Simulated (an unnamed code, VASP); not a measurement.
# One calculation of MoSeS, two programs

```xyz
3
Lattice="3.2501 0.0000 0.0000 -1.6251 2.8147 0.0000 0.0000 0.0000 30.7751" Properties=species:S:1:pos:R:3 pbc="T T T"
Mo    0.0000    1.8765    9.0559
S     1.6251    0.9382   10.5752
Se    1.6251    0.9382    7.3688
```

Alike in both runs: task single point; functional PBE; k mesh 6 × 6 × 1; non-collinear spin, spin-orbit coupling.

|  | VASP | unnamed code |
| --- | --- | --- |
| version | VASP 6.6.1 | unnamed code |
| potentials or method | VASP PAW PBE potentials, release 64 (Mo_sv, S, Se) | plane waves, PAW |
| plane-wave cutoff (eV) | 400 | 420 |
| occupations | gaussian, width 0.01 eV | fixed |
| valence electrons in the cell | 26 | 36 |

|  | VASP | unnamed code | unnamed code less VASP |
| --- | --- | --- | --- |
| net moment per atom (μB) | 0.00 | 0.00 | 0.000 |

VASP's potentials hold 26 valence electrons a cell and the unnamed code's 36, so a difference there can come from the potentials and not from the codes. The unnamed code's warnings: optics gap not shown off mesh.

The k mesh is coarse, so the values compare programs but aren't converged.

Run times:

|  | VASP | unnamed code |
| --- | --- | --- |
| wall time | not given | 109 s |
| run on | 1 core | 2 threads |
| processor | Intel Xeon 8259CL | AMD EPYC 7R13 (Zen 3) |
| GPUs | none | 1 NVIDIA H100 GPU |
| launch command | `mpirun -np 1 vasp_ncl > vasp.out` | not recorded |

Each time is that of a single run on a shared host, so it is rough. A time includes anything else that the run computed. The unnamed code was a development build. These times show the scale of the cost.
